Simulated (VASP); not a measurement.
Runs of VASP 6.6.1 on OCH4. The cell holds a molecule in a box, 6 atoms: a = 12.772 Å, b = 13.272 Å, c = 13.772 Å, α = 90.00°, β = 90.00°, γ = 90.00°. 

| level | gap on the mesh (eV) | largest force (eV/Å) |
| --- | --- | --- |
| PBE+D3(BJ) | 5.57 | 0.14 |
| PBEsol | 5.59 | 0.26 |
| revPBE+D3(BJ) | (a) | 0.30 |
| PBE | 5.57 | 0.14 |

Alike in all rows: task single point; potentials or basis VASP PAW PBE potentials, release 64 (O, C, H); no spin polarisation; cell as given; k mesh 1 × 1 × 1; cutoff (eV) 520; smearing gaussian 0.005 eV.

Task: Fill in the values left out.

Result: (a) 5.49.

Caveats: the PAW data sets were made with another functional, which shifts forces and pressure a little (at least some runs).

Run times: 4 timed runs behind this (inputs of 6 atoms) took 3.6 to 6.3 min of wall time each, on one MPI rank of Intel Xeon (Emerald Rapids) or Intel Xeon 8481C. The hosts were shared with other jobs.
